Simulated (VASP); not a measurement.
# H23C4N5O8 in VASP: notebook, part 2 of 2

VASP 6.6.1. Earlier steps stand in the parts before.

### 3 Single point, PBE+D3(BJ)

Input file INCAR:

```
PREC = Accurate ; ENCUT = 520
EDIFF = 1E-6 ; ISMEAR = -1
SIGMA = 0.05 ; LREAL = Auto
LASPH = T ; NELM = 80
ALGO = Normal ; ISIF = 2
LWAVE = F ; LCHARG = F
GGA = PE ; IVDW = 12
NBANDS = 82
```

Input file KPOINTS:

```
Automatic mesh
0
Gamma
  1 1 1
```

Input file POSCAR:

```
H23C4N5O8
1.0
    7.6460270000      0.0000000000      0.0000000000
    0.0000000000      7.6460270000      0.0000000000
    0.0000000000      0.0000000000      7.6460270000
O C H N
8 4 23 5
Direct
    0.7294507330      0.8302612586      0.1517520145
    0.9201772371      0.6485067343      0.0109207043
    0.2513200647      0.7179545665      0.9216812862
    0.3590753734      0.5540916871      1.1427111100
   -0.1373654579      0.1641375318      0.3823946737
   -0.0651580226      0.2095990506      0.6611799828
    0.5068122307      0.2335722853      0.4112854951
    0.5337281702     -0.0190948842      0.5658494274
    0.8565755784      0.8022728667      0.0484565383
    0.3747305627      0.6759458213      1.0438231516
   -0.0849460772      0.2687931915      0.5104873420
    0.4489913520      0.1010459419      0.5078977618
    0.7975122243      0.7564059086      0.4412749262
    0.9176922865      0.9087464640     -0.0294924410
    0.1367638383      0.6536335799      0.9683329656
    0.4864617925      0.7677843670      1.0635065767
   -0.1214094588      0.2409094292      0.1274779699
   -0.0642817505      0.4020127054      0.4688971148
    0.6031106089      0.2000646872      0.3380186860
    0.3052565731      0.1210432555      0.5297653278
    1.0081444913      0.7745068125      0.4828259173
    0.8818174458      0.9682937295      0.4177332882
    0.8532928278      0.8606692077      0.6100553922
    0.8896908159      0.2200227648     -0.0983517322
    0.9030833922      0.4237887206      0.0316111884
    1.0620417637      0.2653011819      0.0350901194
    0.3011106291      0.6479051146      0.4431582572
    0.2021572772      0.5462444744      0.6025089893
    0.2015818150      0.4823420059      0.3917328568
    0.5340420587      0.6881613157      0.7148418388
    0.5643192209      0.5103696338      0.5594016343
    0.6742717492      0.5204533021      0.7480224697
    0.3279350178      0.2732791815      0.1325001860
    0.1682703972      0.1574543224      0.2292563183
    0.3054265961      0.0628954096      0.0912630834
    0.8918095633      0.8386970122      0.4849839008
    0.9263634565      0.2873649282      0.0173684974
    0.1937738384      0.5874946557      0.4766658554
    0.6133119854      0.5931969636      0.6549545274
    0.2353902229      0.1818591538      0.1132875937
```

Potentials or basis: VASP PAW PBE potentials, release 64 (O, C, H, N).

On the command line:

```bash
$ cat potpaw_PBE.64/O/POTCAR potpaw_PBE.64/C/POTCAR potpaw_PBE.64/H/POTCAR potpaw_PBE.64/N/POTCAR > POTCAR
$ mpirun -np 1 vasp_gam > vasp.out
```

Run time: 64 s. Hardware: 1 thread of Intel Xeon Platinum 8488C (Sapphire Rapids), shared host; peak memory 0.5 GiB.

It converged, with:

* Free energy: -220.9877 eV
* Pressure: 0.0 GPa
* Largest force: 3.400 eV/Å
* Band gap on the k mesh: 3.92 eV
* Dispersion energy per atom: -0.042 eV

Forces on the atoms (eV/Å):
```
O    1.237  0.184 -1.026
O    0.347  0.572  0.307
O   -0.069 -0.682  1.315
O   -0.043 -1.539  0.969
O    0.544  1.250 -0.299
O    0.384  0.887  0.233
O   -1.154  0.846 -0.394
O    0.097 -0.458  0.045
C   -1.202 -1.408  0.504
C   -0.490  1.499 -0.793
C   -1.062 -3.161 -0.667
C   -0.945  0.048  0.468
H   -0.372 -0.339 -0.478
H    0.065  0.410  0.171
H    0.347  0.903 -1.012
H   -0.154 -0.026 -0.708
H   -1.098 -1.354  1.654
H    0.138  1.080  0.187
H    1.733 -0.307 -0.038
H    0.264 -0.141  0.312
H    0.871 -0.551 -0.164
H    0.137 -0.614  0.676
H    0.140  0.200  0.451
H    0.081  1.117  0.720
H   -0.128 -0.075 -1.022
H    0.402 -0.278 -0.462
H    1.918  1.318 -0.103
H    0.205 -0.153  0.191
H   -0.368  0.245  0.574
H    0.342 -1.244 -1.070
H   -0.341  0.801  0.848
H   -0.024  0.008  0.056
H    0.325  0.691  0.407
H    0.569  0.302 -0.317
H   -0.914  1.281 -0.074
N   -0.856  1.053 -0.102
N   -0.109  0.946 -1.311
N   -1.630 -1.091 -0.485
N    0.151  0.323  0.105
N    0.658 -2.542  0.330
```

Stress tensor (GPa, compression positive):
```
 1.02  1.02  0.25
 1.02 -0.87 -1.89
 0.25 -1.89 -0.21
```

Levels at points of the mesh, in eV from the valence-band top:
```csv
k point,band 52,band 53,band 54,band 55,band 56,band 57,band 58,band 59,band 60,band 61
"(0.00, 0.00, 0.00)",-0.65,-0.61,-0.32,-0.14,0.00,3.92,4.12,4.42,4.56,4.82
```

Caveat: the k points lie up to 0.82 Å⁻¹ apart; the atoms stand as in a frame of molecular dynamics.

### 4 Single point, PBE+D3(BJ)

Input file INCAR:

```
SYSTEM = H23C4N5O8
PREC = Accurate ; ENCUT = 520
EDIFF = 1E-6 ; ISMEAR = -1
SIGMA = 0.05 ; LREAL = Auto
LASPH = .TRUE. ; NELM = 120
ALGO = Normal ; ISIF = 2
LWAVE = .FALSE. ; LCHARG = .TRUE.
GGA = PE ; IVDW = 12
LELF = .TRUE. ; LVHAR = .TRUE.
NELECT = 121.0 ; NBANDS = 82
GGA_COMPAT = .FALSE.
```

Input file KPOINTS:

```
regular mesh
0
G
  1 1 1
  0 0 0
```

Input file POSCAR:

```
H23C4N5O8
1.0
    7.6460270000      0.0000000000      0.0000000000
    0.0000000000      7.6460270000      0.0000000000
    0.0000000000      0.0000000000      7.6460270000
O C H N
8 4 23 5
Direct
    0.7060791180      0.7943471819      0.1822384357
    0.9549927041      0.6512663374      0.0248102707
    0.2426881307      0.6780514900      0.9007161497
    0.2992011407      0.4423996933      1.0819213691
   -0.1392357103      0.4074403609      0.3990700007
    0.0083834389      0.1632220237      0.5357292094
    0.4082381608      0.1773731639      0.4615338136
    0.4869195466     -0.0640724915      0.6614677139
    0.8032276109      0.7600810199      0.0272821427
    0.3643199272      0.6077273857      1.0197583660
   -0.0379935880      0.3382410237      0.5445311663
    0.3588268783      0.0650926292      0.6096761102
    0.7859899004      0.8292411209      0.3582514161
    0.7957335228      0.8626440895     -0.0835205003
    0.1091154923      0.6836360897      0.9598448972
    0.5036079522      0.6219962341      0.9685683820
   -0.1224034391      0.3554394982      0.2027196608
   -0.0075987176      0.4412749262      0.6473819671
    0.5045757751      0.1550870799      0.3869460571
    0.2395361670      0.0980901585      0.6747033459
    0.9863553974      0.7616243050      0.5218396430
    0.9270435482      0.9484272028      0.5080285487
    0.7797775237      0.8436407562      0.5976044814
    0.7293461035      0.1903995369      0.0373396537
    0.9048228577      0.4326953070      0.0037928195
    0.9714849294      0.2263266923      0.0417864075
    0.3526406590      0.7572952594      0.3805898148
    0.2265882660      0.6328253876      0.5205448529
    0.2517124253      0.5822108659      0.2992796128
    0.5406075600      0.5884363212      0.6608922516
    0.7144625568      0.5015022835      0.5749129581
    0.6337278171      0.4365273625      0.7622913181
    0.1783409868      0.0942711816      0.2468340747
    0.1332456712     -0.0663743406      0.1312707894
    0.2752409846      0.0931725718      0.0759610187
    0.8681894532      0.8249251539      0.4946490511
    0.8712498661      0.3151832972      0.0712919272
    0.2419164881      0.6853232404      0.3927922305
    0.6572171404      0.5515805790      0.6888283288
    0.1493324572      0.0681661208      0.1229396653
```

On the command line:

```bash
$ cat potpaw_PBE.64/O/POTCAR potpaw_PBE.64/C/POTCAR potpaw_PBE.64/H/POTCAR potpaw_PBE.64/N/POTCAR > POTCAR
$ mpirun -np 1 vasp_gam > vasp.out
```

Run time: 1.9 min. Hardware: 1 thread of Intel Xeon 8481C, shared host; peak memory 0.49 GiB.

Results (log left out):

| Item | Value |
| --- | --- |
| Free energy | -201.9745 eV |
| Largest force | 3.745 eV/Å |
| Dispersion energy per atom | -0.042 eV |

Forces in eV/Å, atoms in the order of the input:
```
O    1.487 -0.305  0.092
O   -1.061  1.435  0.673
O   -0.257  0.605 -0.947
O    1.222  1.040 -0.597
O    0.776 -0.404  1.926
O   -0.322  1.161  0.328
O   -2.118  1.757  1.021
O   -1.081  1.503 -0.898
C   -0.770  0.155 -0.821
C   -1.035 -0.836  1.824
C   -1.211  0.246 -1.304
C    2.476 -2.809  0.088
H    0.475 -0.685 -0.953
H    0.277 -0.630  1.526
H    0.777 -0.369 -0.194
H   -0.761 -0.445  0.228
H    0.260 -0.311  0.743
H    0.087 -1.379 -0.487
H    1.451 -1.274 -0.625
H    0.137  0.436 -0.052
H   -0.021 -1.358  0.192
H   -0.317  0.990 -0.507
H    0.072 -0.781  0.142
H   -0.780 -0.218 -0.376
H   -0.325 -0.179  0.267
H   -0.596  0.625  0.717
H    0.365  0.231  0.199
H    0.244  0.197 -0.366
H    0.043  0.701  0.557
H   -2.870  1.334 -0.760
H   -0.206  0.056 -0.037
H    0.367  0.822 -0.296
H   -0.277  0.732  1.853
H    0.318  0.138 -0.456
H   -0.224 -0.325 -0.568
N   -0.558  2.280  0.196
N    1.373  0.431 -1.565
N   -0.512 -1.218 -0.565
N    2.407 -2.393  0.591
N    0.688 -0.959 -0.786
```

Levels at points of the mesh, in eV from the Fermi level:
```csv
k point,band 58,band 59,band 60,band 61,band 62,band 63,band 64,band 65
"(0.00, 0.00, 0.00)",-0.56,-0.48,-0.15,-0.01,0.38,0.86,1.19,1.39
```

Caveat: the k points lie up to 0.82 Å⁻¹ apart, too coarse for converged energies and pressures of a metal; the cell carries a net charge on a neutralising background, which shifts energy and pressure; the cell is charged against a uniform background, so pressure and absolute levels hang on convention; an odd number of electrons without spin polarisation forces a metal; a magnetic or distorted state may lie lower.
